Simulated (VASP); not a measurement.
Crystal: TaAl.

```xyz
2
Lattice="0.0000 2.6002 2.6002 2.6002 0.0000 2.6002 2.6002 2.6002 0.0000" Properties=species:S:1:pos:R:3 pbc="T T T"
Ta    0.0000    0.0000    0.0000
Al    3.9002    3.9002    3.9002
```

The cell was generated, and may not be a known phase.

- Program: VASP 6.6.1
- Task: relaxation of cell and atoms
- Functional: PBE
- Potentials or basis: VASP PAW PBE potentials, release 64 (Ta_pv, Al)
- Cutoff: 500 eV
- k mesh: 6 × 6 × 6
- Occupations: gaussian, width 0.1 eV
- Spin: no spin polarisation

At the start: pressure 52.2 GPa; volume 17.58 Å³/atom.

Problem. How do energy, volume and symmetry change on relaxing?

Solution. Over 3 steps the energy falls by 1109.2 meV/atom and the volume is 27.07 Å³/atom (+54.0 %); space group F-43m (No. 216, to 0.1 Å) before and after.

The path:
| step | energy change (eV) | largest force (eV/Å) | pressure (GPa) | volume (Å³) |
| --- | --- | --- | --- | --- |
| 1 | 0.0000 | 0.0000 | 52.22 | 35.16 |
| 2 | -1.4844 | 0.0000 | -9.52 | 73.11 |
| 3 | -2.2184 | 0.0000 | -0.23 | 54.13 |

Final structure:
```cif
data_structure
_symmetry_space_group_name_H-M 'P 1'
_symmetry_Int_Tables_number 1
_cell_length_a 4.2461
_cell_length_b 4.2461
_cell_length_c 4.2461
_cell_angle_alpha 60.000
_cell_angle_beta 60.000
_cell_angle_gamma 60.000
_cell_volume 54.13
loop_
_atom_site_label
_atom_site_type_symbol
_atom_site_fract_x
_atom_site_fract_y
_atom_site_fract_z
_atom_site_occupancy
Ta1 Ta 0.00000 0.00000 0.00000 1
Al1 Al 0.75000 0.75000 0.75000 1
```

Caveat: the volume moved by over 15 % at a fixed basis, so the end points are rough.

The PBE cell relaxation behind this (2 atoms in its input) took 18 s (wall time) on one MPI rank of Intel Xeon 8481C. The command was `mpirun -np 1 vasp_std > vasp.out`. The host was shared, so the time is rough.
